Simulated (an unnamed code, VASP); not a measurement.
HfO2 in VASP and in the unnamed code

```
Hf O
1.0
     0.00000    2.54881    2.54881
     2.54881    0.00000    2.54881
     2.54881    2.54881    0.00000
Hf O
1 2
Direct
  0.06884 0.95367 0.95352
  0.31884 0.20367 0.20352
  0.61232 0.84267 0.84296
```

Change from the starting cell: atom 3 moved 0.75 Å.

Alike in both runs: task single point; functional PBE; k mesh 8 × 8 × 8; occupations gaussian, width 0.05 eV; no spin polarisation.

|  | VASP | unnamed code |
| --- | --- | --- |
| version | VASP 6.6.1 | unnamed code |
| potentials or method | VASP PAW PBE potentials, release 64 (Hf_pv, O) | scalar-relativistic, plane waves, PAW |
| plane-wave cutoff (eV) | 520 | 420 |
| valence electrons in the cell | 22 | 38 |

The unnamed code gave:

| Quantity | Value |
| --- | --- |
| gap on the k mesh at the Fermi level (eV) | 2.58 |
| least direct gap on the mesh (eV) | 2.67 |
| rms of the force components (eV/Å) | 7.152 |

Estimate VASP's values.

gap on the k mesh at the Fermi level (eV): 2.56; least direct gap on the mesh (eV): 2.66; rms of the force components (eV/Å): 7.267.

Atom by atom the forces differ by 0.144 eV/Å (rms over components). VASP's potentials hold 22 valence electrons a cell and the unnamed code's 38, so a difference there can come from the potentials and not from the codes.

Spin-orbit coupling is off throughout.

How long it took:

- unnamed code: 16 s of wall time on 1 thread of an Arm Neoverse V2, started by `dft run input.yaml --threads 1 --pin off --max-ram 2560MiB --backend cpu --events-out ev --progress --plain --runs-dir out`.

Each time is that of a single run on a shared host, so it is rough. A time includes anything else that the run computed. The unnamed code was a development build. These times show the scale of the cost.
